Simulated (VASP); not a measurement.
Runs of VASP 6.6.1 on TiAl. The structure is that of space group P4/mmm (No. 123), or close to it. The cells are those of the table. 

```csv
cell,further INCAR settings,gap on the mesh (eV),pressure (GPa)
"a = 2.835, b = 2.835, c = 4.014 Å, 2 atoms",ALGO = Fast; EDIFF = 1e-06; NBANDS = 14,none,(b)
"a = 3.364, b = 3.364, c = 2.927 Å, 2 atoms",ALGO = Fast; EDIFF = 1e-07; NBANDS = 14,none,(a)
"a = 2.794, b = 2.794, c = 4.241 Å, 2 atoms",ALGO = Fast; EDIFF = 1e-07; NBANDS = 14,none,-5.2
"a = 2.927, b = 2.927, c = 3.866 Å, 2 atoms",ALGO = Fast; EDIFF = 1e-06; NBANDS = 14,none,-5.4
"a = 2.995, b = 2.995, c = 3.690 Å, 2 atoms",ALGO = Fast; EDIFF = 1e-07; NBANDS = 14,none,-5.4
"a = 3.066, b = 3.066, c = 3.523 Å, 2 atoms",ALGO = Fast; EDIFF = 1e-06; NBANDS = 14,none,-5.4
"a = 3.215, b = 3.215, c = 2.798 Å, 2 atoms",ALGO = Fast; EDIFF = 1e-06; NBANDS = 14,none,12.4
"a = 2.970, b = 2.970, c = 3.659 Å, 2 atoms",ALGO = Fast; EDIFF = 1e-07; NBANDS = 14,none,-2.8
```

Alike in all rows: task single point; level PBEsol; potentials or basis VASP PAW PBE potentials, release 64 (Ti_sv, Al); no spin polarisation; k mesh 16 × 16 × 16; cutoff (eV) 520; smearing gaussian 0.15 eV.

Estimate the missing entries.

(a) -4.9; (b) -2.7.

Caveats: the PAW data sets were made with another functional, which shifts forces and pressure a little; the cell stands under tension (at least some runs); the stress differs along the axes, from -8 to 0 GPa (at least some runs); the stress differs along the axes, from -7 to -2 GPa (at least some runs); the cell stands under pressure (at least some runs); the stress differs along the axes, from -6 to 3 GPa (at least some runs).

A gap of «none» marks levels without a gap at the run's occupations.

Time and hardware: 8 timed runs behind this (PBEsol single point; inputs of 2 atoms) took 96 s to 3.1 min of wall time each (median 2 min), on one MPI rank of Intel Xeon 6975P-C (Granite Rapids) or Intel Xeon 8481C. Launch command: `mpirun -np 1 vasp_std > vasp.out`. The hosts were shared with other jobs, which can slow a run.
